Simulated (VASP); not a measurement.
# Hf: relaxation of cell and atoms with LDA

Hf:

```
Hf
1.0
    -1.61267    1.61267    1.61267
     1.61267   -1.61267    1.61267
     1.61267    1.61267   -1.61267
Hf
1
Direct
  0.00000 0.00000 0.00000
```

This isn't the form of Hf at room conditions, which is hcp.

```json
{"Program": "VASP 6.6.1", "Task": "relaxation of cell and atoms", "Functional": "LDA", "Potentials or basis": "VASP PAW LDA potentials, release 64 (Hf_pv)", "Cutoff": "500 eV", "k mesh": "18 × 18 × 18", "Occupations": "gaussian, width 0.05 eV", "Spin": "no spin polarisation", "Target pressure": "45 GPa", "Dipole correction": "no", "Further INCAR settings": "ALGO = Normal; EDIFF = 1e-07; IBRION = 2; EDIFFG = -0.01; NSW = 80; ISIF = 3"}
```

The relaxed volume is 15.81 Å³/atom. The relaxed cell is a = 2.738 Å, b = 2.738 Å, c = 2.738 Å, α = 109.47°, β = 109.47°, γ = 109.47° and the space group after relaxing (to 0.1 Å) is Im-3m (No. 229). The energy change on relaxing (the run minimises the enthalpy) is +226.4 meV/atom and the ionic steps are 4. The pressure after relaxing is 45.0 GPa and the band gap on the k mesh is zero (bands 5 and 6 overlap by 2.71 eV).

The path:
```csv
step,energy change (eV),largest force (eV/Å),pressure (GPa),volume (Å³)
1,0.0000,0.0000,30.40,16.78
2,1.3031,0.0000,100.00,13.33
3,0.2115,0.0000,44.06,15.86
4,0.2264,0.0000,44.96,15.81
```

Final structure:
```
Hf
1.0
    -1.58094    1.58094    1.58094
     1.58094   -1.58094    1.58094
     1.58094    1.58094   -1.58094
Hf
1
Direct
  0.00000 0.00000 0.00000
```

Levels at points of the mesh, in eV from the Fermi level:
```
           k point  band 2  band 3  band 4  band 5  band 6  band 7  band 8  band 9
(0.00, 0.00, 0.00)  -28.33  -28.33   -7.85    1.60    1.60    1.60    5.53    5.53
(0.50, 0.00, 0.00)  -29.08  -28.37   -4.65   -1.41    3.35    5.67    7.04   11.14
(0.50, 0.50, 0.50)  -29.96  -29.96   -4.47   -4.47    9.70    9.70    9.70   10.84
```

It took 52 s on 1 thread of AMD EPYC (Zen 3), on a shared host, peak memory 0.12 GiB.

Caveat: the cell is relaxed towards a set pressure, so the run minimises the enthalpy, not the energy; spin-orbit coupling is left out, which moves the levels of the heavy elements.
